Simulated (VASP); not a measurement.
# MnO (Fm-3m) in VASP: single point with LDA+U

Aim: the single point of MnO with LDA+U.

Program: VASP 6.6.1. These are calculated values, not measurements. Logs are shortened: lines on timing, memory, paths and dates and some standing lists are left out, and cuts for length are marked.

### Step 1. The cell of the first run

The structure is cubic, space group Fm-3m (No. 225). The conventional cell has a = 4.444 Å, b = 4.444 Å, c = 4.444 Å, α = 90.00°, β = 90.00°, γ = 90.00°. Mn (site symmetry m-3m) has 6 O at 2.22 Å within 2.9 Å. O (site symmetry m-3m) has 6 Mn at 2.22 Å within 2.9 Å.

### Step 2. Single point, LDA+U

INCAR

```
  PREC = Accurate
  ENCUT = 600
  EDIFF = 1E-6
  ISMEAR = 0
  SIGMA = 0.05
  LREAL = False
  LASPH = True
  NELM = 200
  ALGO = Normal
  ISIF = 2
  LWAVE = False
  LCHARG = True
  LMAXMIX = 4
  LDAU = True
  LDAUTYPE = 2
  LDAUL = 2 -1
  LDAUU = 6 0
  LDAUJ = 0 0
  LDAUPRINT = 1
  GGA = CA
  LELF = True
  LVHAR = True
  NBANDS = 16
  GGA_COMPAT = False
```

KPOINTS

```
Automatic mesh
0
Gamma
  7 7 7
```

POSCAR

```
MnO
1.0
    0.0000000000      2.2220003300      2.2220003300
    2.2220003300      0.0000000000      2.2220003300
    2.2220003300      2.2220003300      0.0000000000
Mn O
1 1
Direct
    0.0000000000      0.0000000000      0.0000000000
    0.5000000000      0.5000000000      0.5000000000
```

Potentials or basis: VASP PAW LDA potentials, release 64 (Mn_pv, O).

Command:

```
> cat potpaw_LDA.64/Mn_pv/POTCAR potpaw_LDA.64/O/POTCAR > POTCAR
> mpirun -np 1 vasp_std > vasp.out
```

OUTCAR:

```text
PREC = Accurate
   ENCUT = 600
   EDIFF = 1E-6
   ISMEAR = 0
   LREAL = False
   LASPH = True
   NELM = 200
   ISIF = 2
   GGA = CA

 ion  position               nearest neighbor table
   1  0.000  0.000  0.000-   2 2.22   2 2.22   2 2.22   2 2.22   2 2.22   2 2.22
   2  0.500  0.500  0.500-   1 2.22   1 2.22   1 2.22   1 2.22   1 2.22   1 2.22

  LATTYP: Found a face centered cubic cell.
 ALAT       =     4.4440006600

  Lattice vectors:

 A1 = (   0.0000000000,   2.2220003300,   2.2220003300)
 A2 = (   2.2220003300,   0.0000000000,   2.2220003300)
 A3 = (   2.2220003300,   2.2220003300,   0.0000000000)

Analysis of symmetry for initial positions (statically):
=====================================================================
 Subroutine PRICEL returns:
 Original cell was already a primitive cell.

 Routine SETGRP: Setting up the symmetry group for a
 face centered cubic supercell.

 Subroutine GETGRP returns: Found 48 space group operations
 (whereof 48 operations were pure point group operations)
 out of a pool of 48 trial point group operations.

The static configuration has the point symmetry O_h .

Analysis of symmetry for dynamics (positions and initial velocities):
=====================================================================
 Subroutine PRICEL returns:
 Original cell was already a primitive cell.

 Routine SETGRP: Setting up the symmetry group for a
 face centered cubic supercell.

 Subroutine GETGRP returns: Found 48 space group operations
 (whereof 48 operations were pure point group operations)
 out of a pool of 48 trial point group operations.

The dynamic configuration has the point symmetry O_h .

 Subroutine INISYM returns: Found 48 space group operations
 (whereof 48 operations are pure point group operations),
 and found     1 'primitive' translations

----------------------------------------------------------------------------------------

                                     Primitive cell

  volume of cell :      21.9413

  direct lattice vectors                    reciprocal lattice vectors
[... 135 lines left out ...]
 -0.0000  0.0000 -0.0000  0.0000  0.0937

spin component  2

  0.7829 -0.0000  0.0000  0.0000 -0.0000
 -0.0000  0.7829  0.0000  0.0000  0.0000
  0.0000  0.0000  0.0937  0.0000 -0.0000
  0.0000  0.0000  0.0000  0.7829  0.0000
 -0.0000  0.0000 -0.0000  0.0000  0.0937

 occupancies and eigenvectors

  o =  0.0937  v =  0.0000 -0.0000 -0.9999 -0.0000 -0.0142  0.0000  0.0000  0.0000  0.0000  0.0000      0.0000  0.0000  0.0000  0.0000  0.0000  0.0000  0.0000  0.0000  0.0000  0.0000
  o =  0.0937  v =  0.0000  0.0000  0.0000  0.0000  0.0000  0.0000 -0.0000 -0.9999 -0.0000 -0.0142      0.0000  0.0000  0.0000  0.0000  0.0000  0.0000  0.0000  0.0000  0.0000  0.0000
  o =  0.0937  v =  0.0000 -0.0000 -0.0142 -0.0000  0.9999  0.0000  0.0000  0.0000  0.0000  0.0000      0.0000  0.0000  0.0000  0.0000  0.0000  0.0000  0.0000  0.0000  0.0000  0.0000
  o =  0.0937  v =  0.0000  0.0000  0.0000  0.0000  0.0000  0.0000 -0.0000 -0.0142 -0.0000  0.9999      0.0000  0.0000  0.0000  0.0000  0.0000  0.0000  0.0000  0.0000  0.0000  0.0000
  o =  0.7829  v =  1.0000  0.0000  0.0000  0.0000  0.0000  0.0000  0.0000  0.0000  0.0000  0.0000      0.0000  0.0000  0.0000  0.0000  0.0000  0.0000  0.0000  0.0000  0.0000  0.0000
  o =  0.7829  v =  0.0000  0.0000  0.0000  0.0000  0.0000  1.0000  0.0000  0.0000  0.0000  0.0000      0.0000  0.0000  0.0000  0.0000  0.0000  0.0000  0.0000  0.0000  0.0000  0.0000
  o =  0.7829  v =  0.0000  0.0000  0.0000  0.0000  0.0000  0.0000 -0.7692  0.0000  0.6390 -0.0000      0.0000  0.0000  0.0000  0.0000  0.0000  0.0000  0.0000  0.0000  0.0000  0.0000
  o =  0.7829  v =  0.0000 -0.7692  0.0000  0.6390 -0.0000  0.0000  0.0000  0.0000  0.0000  0.0000      0.0000  0.0000  0.0000  0.0000  0.0000  0.0000  0.0000  0.0000  0.0000  0.0000
  o =  0.7829  v =  0.0000  0.0000  0.0000  0.0000  0.0000  0.0000 -0.6390 -0.0000 -0.7692  0.0000      0.0000  0.0000  0.0000  0.0000  0.0000  0.0000  0.0000  0.0000  0.0000  0.0000
  o =  0.7829  v =  0.0000 -0.6390 -0.0000 -0.7692  0.0000  0.0000  0.0000  0.0000  0.0000  0.0000      0.0000  0.0000  0.0000  0.0000  0.0000  0.0000  0.0000  0.0000  0.0000  0.0000

 number of electron      18.9999994 magnetization

 Free energy of the ion-electron system (eV)
  ---------------------------------------------------
  ext. energy  EPLUGINS =         0.00000000
  ---------------------------------------------------
  free energy    TOTEN  =       -11.05863617 eV

  energy without entropy =      -11.03878424  energy(sigma->0) =      -11.04871021

 E-fermi :   5.3423     XC(G=0): -12.4617

 val. band max:        5.3405508804   @ k =  -0.4286   0.4286   0.0000
 cond. band min:       5.3434800982   @ k =  -0.2857   0.4286   0.1429
 fundamental gap:      0.0029292178
 Fermi energy:         5.3423154239

 k-point     1 :       0.0000    0.0000    0.0000
  band No.  band energies     occupation
      1     -41.0379      2.00000
      2     -41.0379      2.00000
      3     -41.0379      2.00000
      4     -12.8412      2.00000
      5       3.3324      2.00000
      6       3.3324      2.00000
[... 357 lines left out ...]
      3     -41.0611      2.00000
      4     -11.7445      2.00000
      5       0.6347      2.00000
      6       0.6683      2.00000
[... 8 lines left out ...]
     15      15.5741      0.00000
     16      19.4732      0.00000

------------------------ aborting loop because EDIFF is reached ----------------------------------------

  FORCE on cell =-STRESS in cart. coord.  units (eV):
  Direction    XX          YY          ZZ          XY          YZ          ZX
  --------------------------------------------------------------------------------------
  -------------------------------------------------------------------------------------
  Total       -5.1126440     -5.1126440     -5.1126440      0.0000000     -0.0000000      0.0000000
  in kB     -373.3307703   -373.3307703   -373.3307703      0.0000000     -0.0000000      0.0000000
  external PRESSURE =    -373.3307703 kB  Pullay stress =       0.0000000 kB

 VOLUME and BASIS-vectors are now :
 -----------------------------------------------------------------------------
  energy-cutoff  :      600.00
  volume of cell :       21.94
      direct lattice vectors                 reciprocal lattice vectors
     0.000000000  2.222000330  2.222000330    -0.225022469  0.225022469  0.225022469
     2.222000330  0.000000000  2.222000330     0.225022469 -0.225022469  0.225022469
     2.222000330  2.222000330  0.000000000     0.225022469  0.225022469 -0.225022469

 POSITION                                       TOTAL-FORCE (eV/Angst)
 -----------------------------------------------------------------------------------
      0.00000      0.00000      0.00000         0.000000      0.000000      0.000000
      2.22200      2.22200      2.22200        -0.000000     -0.000000     -0.000000
 -----------------------------------------------------------------------------------
    total drift:                                0.000000      0.000000      0.000000

  FREE ENERGIE OF THE ION-ELECTRON SYSTEM (eV)
  ---------------------------------------------------
  free  energy   TOTEN  =       -11.0586361745 eV

  energy  without entropy=      -11.0387842381  energy(sigma->0) =      -11.04871021
```

Wall time 11 s (1 thread of Intel Xeon 8481C, shared host); peak memory 0.14 GiB.

Results:

| Item | Value |
| --- | --- |
| Free energy | -11.0586 eV |
| Pressure | -37.3 GPa |
| Band gap on the k mesh | zero (an odd number of electrons rules out a gap without spin polarisation) |

Eigenvalues of the final occupation matrices:
```
    site  spin  trace               eigenvalues
site 1 d     1   2.54  0.09 0.09 0.78 0.78 0.78
site 1 d     2   2.54  0.09 0.09 0.78 0.78 0.78
```

Caveat: the cell stands under tension; an odd number of electrons without spin polarisation forces a metal; a magnetic or distorted state may lie lower; the run has no spin polarisation; U without spin polarisation on a metal has little footing.
